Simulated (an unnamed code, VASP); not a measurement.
**One calculation of GaN, two programs**

```
CELL_PARAMETERS angstrom
0.00000 2.06214 2.06214
2.06214 0.00000 2.06214
2.06214 2.06214 0.00000
ATOMIC_POSITIONS crystal
Ga 0.00000 0.00000 0.00000
N 0.50000 0.50000 0.50000
```

Alike in both runs: task single point; functional LDA; k mesh 8 × 8 × 8; occupations gaussian, width 0.05 eV; no spin polarisation.

```csv
,VASP,unnamed code
version,VASP 6.6.1,unnamed code
potentials or method,"VASP PAW LDA potentials, release 64 (Ga_d, N_h)","scalar-relativistic, plane waves, PAW"
plane-wave cutoff (eV),1330,420
valence electrons in the cell,18,18
```

```csv
,VASP,unnamed code,unnamed code less VASP
gap on the k mesh at the Fermi level (eV),0.91,0.89,-0.021
least direct gap on the mesh (eV),3.80,3.77,-0.034
pressure (GPa),12.8,11.2,-1.61
```

LDA's correlation is that of Perdew and Zunger in VASP and of Perdew and Wang (1992) in the unnamed code.

Run times:

- unnamed code: 1.1 s of wall time on 1 thread (processor not recorded), started by `dft run input.yaml --threads 1 --pin off --max-ram 1228MiB --backend cpu --events-out ev --progress --plain --runs-dir out`.

Each run was timed once on a shared host, so it is rough. A run may also have computed things that aren't shown. The unnamed code was a development build.
